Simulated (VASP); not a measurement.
Crystal: HPbNO4.

```
CELL_PARAMETERS angstrom
6.85877 0.00000 0.00000
0.00000 4.22865 0.00000
-3.39101 0.00000 7.27459
ATOMIC_POSITIONS crystal
H 0.22549 0.75000 0.50730
H 0.77451 0.25000 0.49270
Pb 0.30229 0.25000 0.28494
Pb 0.69771 0.75000 0.71506
N 0.21484 0.75000 0.83567
N 0.78516 0.25000 0.16433
O 0.33078 0.75000 0.45338
O 0.40909 0.75000 0.86901
O 0.15508 0.75000 0.96537
O 0.07083 0.75000 0.66955
O 0.66922 0.25000 0.54661
O 0.59091 0.25000 0.13099
O 0.84492 0.25000 0.03463
O 0.92917 0.25000 0.33045
```

Base run:

| Quantity | Value |
| --- | --- |
| Program | VASP 6.6.1 |
| Functional | PBE |
| Potentials or basis | VASP PAW PBE potentials, release 64 (H, Pb_d, N, O) |
| Cutoff | 520 eV |
| k mesh | 5 × 6 × 4 |
| Occupations | fermi-dirac, width 0.05 eV |
| Spin | no spin polarisation |

Its results: band gap on the k mesh 3.06 eV (least direct gap 3.27 eV); pressure 0.6 GPa; largest force 0.464 eV/Å.

Q: The run is repeated on the same cell with these changes: functional from PBE to revPBE. What comes out?

A: Band gap on the k mesh 3.13 eV (least direct gap 3.33 eV); pressure 2.5 GPa; largest force 0.651 eV/Å.

revPBE binds less tightly than PBE, so the same cell stands under more pressure.

Caveats: the standard files for N, O and F lose accuracy on very short bonds; spin-orbit coupling is left out, which moves the levels of the heavy elements; the PAW data sets were made with another functional, which shifts forces and pressure a little (at least some runs).

A k mesh can miss the band edges.

Wall-clock times with 14 atoms in the input: revPBE single point, 12 min on one MPI rank of Intel Xeon (Emerald Rapids); PBE single point, 16 min on one MPI rank of Intel Xeon 8481C. Launch command: `mpirun -np 1 vasp_std > vasp.out`. This isn't a like-for-like benchmark. The hosts were shared with other jobs.
